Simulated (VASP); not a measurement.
Write the native input for VASP 6.6.1 that does the following.

```yaml
Task: relaxation of cell and atoms
Functional: PBE
Potentials_or_basis: VASP PAW PBE potentials, release 64 (Ca_sv, P, As)
Cutoff: 500 eV
k_mesh: 3 × 3 × 3
Occupations: gaussian, width 0.01 eV
Spin: no spin polarisation
Dipole_correction: no
Further_INCAR_settings: ALGO = Normal; EDIFF = 1e-07; IBRION = 2; EDIFFG = -0.02; NSW = 60; ISIF = 3
```

The structure of Ca3AsP lies in POSCAR:

```
Ca3AsP
1.0
    5.3338990000      0.0000000000      0.0000000000
    0.0000000000      5.3338990000      0.0000000000
    0.0000000000      0.0000000000      5.3338990000
Ca P As
3 1 1
Direct
    0.0000000000      0.5000000000      0.5000000000
    0.5000000000      0.0000000000      0.5000000000
    0.5000000000      0.5000000000      0.0000000000
    0.5000000000      0.5000000000      0.5000000000
    0.0000000000      0.0000000000      0.0000000000
```

One way to write it, as run:

INCAR

```
  PREC = Accurate
  ENCUT = 500
  EDIFF = 1E-7
  ISMEAR = 0
  SIGMA = 0.01
  LREAL = F
  LASPH = T
  NELM = 120
  ALGO = Normal
  ISIF = 3
  LWAVE = F
  LCHARG = F
  GGA = PE
  IBRION = 2
  NSW = 60
  EDIFFG = -0.02
  GGA_COMPAT = F
  NELMIN = 4
```

KPOINTS

```
Automatic mesh
0
Gamma
  3 3 3
```

Potentials or basis: VASP PAW PBE potentials, release 64 (Ca_sv, P, As).

Command:

```sh
$ cat potpaw_PBE.64/Ca_sv/POTCAR potpaw_PBE.64/P/POTCAR potpaw_PBE.64/As/POTCAR > POTCAR
$ mpirun -np 1 vasp_std > vasp.out
```

It gave:

* Pressure after relaxing: 0.0 GPa
* Band gap on the k mesh: 0.17 eV

Caveat: the relaxation stopped at its first step, so nothing moved; semilocal functionals underestimate gaps, and a narrow one can read as zero.

Wall time 29 s on 1 thread of Intel(R) Xeon(R) Processor (Emerald Rapids), with other jobs on the host, peak memory 0.24 GiB.
